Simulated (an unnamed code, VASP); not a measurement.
# One calculation of SrTiO3, two programs

File INCAR:

```
ALGO = Normal
EDIFF = 1E-6
ENCUT = 520
GGA = PE
ISIF = 2
ISMEAR = 0
LASPH = T
LCHARG = F
LREAL = F
LWAVE = F
NBANDS = 51
NELM = 60
PREC = Accurate
SIGMA = 0.05
```

The input KPOINTS:

```
k-points
0
Gamma
  6 6 6
```

The input POSCAR:

```
SrTiO3
1.0
   -3.9364035682      0.0000000000     -3.9364035682
    0.0000000000     -3.9364035682     -3.9364035682
   -3.9364035682     -3.9364035682      0.0000000000
Sr Ti O
2 2 6
Direct
    0.0000000000      0.0000000000      0.0000000000
    0.5000000000      0.5000000000      0.5000000000
    0.2500000000      0.2500000000      0.1961101915
    0.7500000000      0.7500000000      0.8038898085
    0.0000000000      0.5000000000      0.0000000000
    0.5000000000      0.0000000000      0.5000000000
    0.0000000000      0.5000000000      0.5000000000
    0.5000000000      0.0000000000      0.0000000000
    0.0000000000      0.0000000000      0.5000000000
    0.5000000000      0.5000000000      0.0000000000
```

Input for the unnamed code:

```yaml
crystal:
  lattice:
    - [-3.9364035682, 0.0, -3.9364035682]
    - [0.0, -3.9364035682, -3.9364035682]
    - [-3.9364035682, -3.9364035682, 0.0]
  atoms:
    - { symbol: Sr, position: [0.0, 0.0, 0.0] }
    - { symbol: Sr, position: [0.5, 0.5, 0.5] }
    - { symbol: Ti, position: [0.25, 0.25, 0.1961101915] }
    - { symbol: Ti, position: [0.75, 0.75, 0.8038898085] }
    - { symbol: O, position: [0.0, 0.5, 0.0] }
    - { symbol: O, position: [0.5, 0.0, 0.5] }
    - { symbol: O, position: [0.0, 0.5, 0.5] }
    - { symbol: O, position: [0.5, 0.0, 0.0] }
    - { symbol: O, position: [0.0, 0.0, 0.5] }
    - { symbol: O, position: [0.5, 0.5, 0.0] }
basis:
  ecutwfc: 420
kpoints:
  mp_grid: { grid: [6, 6, 6] }
hamiltonian:
  xc: pbe
scf:
  occupations: { method: gaussian, width: 0.05 }
output:
  forces: true
  stress: true
  eigenvalues: true
```

Change from the starting cell: mode 19 (414.3 1/cm) frozen in, largest displacement -0.300 Å.

Alike in both runs: task single point; functional PBE; k mesh 6 × 6 × 6; occupations gaussian, width 0.05 eV; no spin polarisation.

```csv
,VASP,unnamed code
version,VASP 6.6.1,unnamed code
potentials or method,"VASP PAW PBE potentials, release 64 (Sr_sv, Ti_sv, O)","scalar-relativistic, plane waves, PAW"
plane-wave cutoff (eV),520,420
valence electrons in the cell,80,80
```

|  | VASP | unnamed code | unnamed code less VASP |
| --- | --- | --- | --- |
| gap on the k mesh at the Fermi level (eV) | 0.22 | 0.25 | +0.029 |
| least direct gap on the mesh (eV) | 0.22 | 0.25 | +0.029 |
| pressure (GPa) | 7.5 | 6.8 | -0.66 |
| traceless stress, the component that is largest in VASP (GPa) | -9.41 | -9.29 | +0.116 |
| rms of the force components (eV/Å) | 2.456 | 2.431 | -0.0245 |

Atom by atom the forces differ by 0.025 eV/Å (rms over components). With one functional, cell and mesh, what is left measures potentials, basis and numerics.

Cost of the runs:

|  | unnamed code | VASP |
| --- | --- | --- |
| wall time | 4.3 s | not given |
| run on | 2 threads | 1 core |
| processor | Intel Xeon 6975P-C (Granite Rapids) | Intel Xeon 6975P-C (Granite Rapids) |
| launch command | `dft run input.yaml --threads 2 --pin off --max-ram 5120MiB --backend cpu --events-out ev --progress --plain --runs-dir out` | `mpirun -np 1 vasp_std > vasp.out` |

Each run was timed once on a shared host, so it is rough. A run may also have computed things that aren't shown. The unnamed code was a development build. These times show the scale of the cost.
